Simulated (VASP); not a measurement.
KRbF2, 4 atoms in the cell. Symmetry: R-3m, No. 166, trigonal system. Conventional cell: a = 3.866 Å, b = 3.866 Å, c = 19.036 Å, α = 90.00°, β = 90.00°, γ = 120.00°. K (site symmetry -3m) has 6 F at 2.69 Å within 3.5 Å. Within 3.7 Å of Rb (site symmetry -3m) lie 6 F at 2.79 Å. Within 3.5 Å of F (site symmetry 3m) lie 3 K at 2.69 Å and 3 Rb at 2.79 Å. 

* Program: VASP 6.6.1
* Task: single point
* Functional: PBE
* Potentials or basis: VASP PAW PBE potentials, release 64 (K_sv, Rb_sv, F)
* Cutoff: 520 eV
* k mesh: 8 × 8 × 8
* Occupations: gaussian, width 0.01 eV
* Spin: no spin polarisation
* Dipole correction: no
* Further INCAR settings: ALGO = Normal; EDIFF = 1e-07; NBANDS = 24

Potentials or basis: VASP PAW PBE potentials, release 64 (K_sv, Rb_sv, F).

Run with:

```console
$ cat potpaw_PBE.64/K_sv/POTCAR potpaw_PBE.64/Rb_sv/POTCAR potpaw_PBE.64/F/POTCAR > POTCAR
$ mpirun -np 1 vasp_std > vasp.out
```

Hardware: 1 thread of Intel(R) Xeon(R) Platinum 8375C CPU @ 2.90GHz (Ice Lake), with other jobs on the host.

**Question.** How long does it take, and how much memory?

**Answer.** Wall time 5.2 min on 1 thread of Intel(R) Xeon(R) Platinum 8375C CPU @ 2.90GHz (Ice Lake) (shared host), peak memory 0.42 GiB. Counts: scf iterations 16, k points 65.
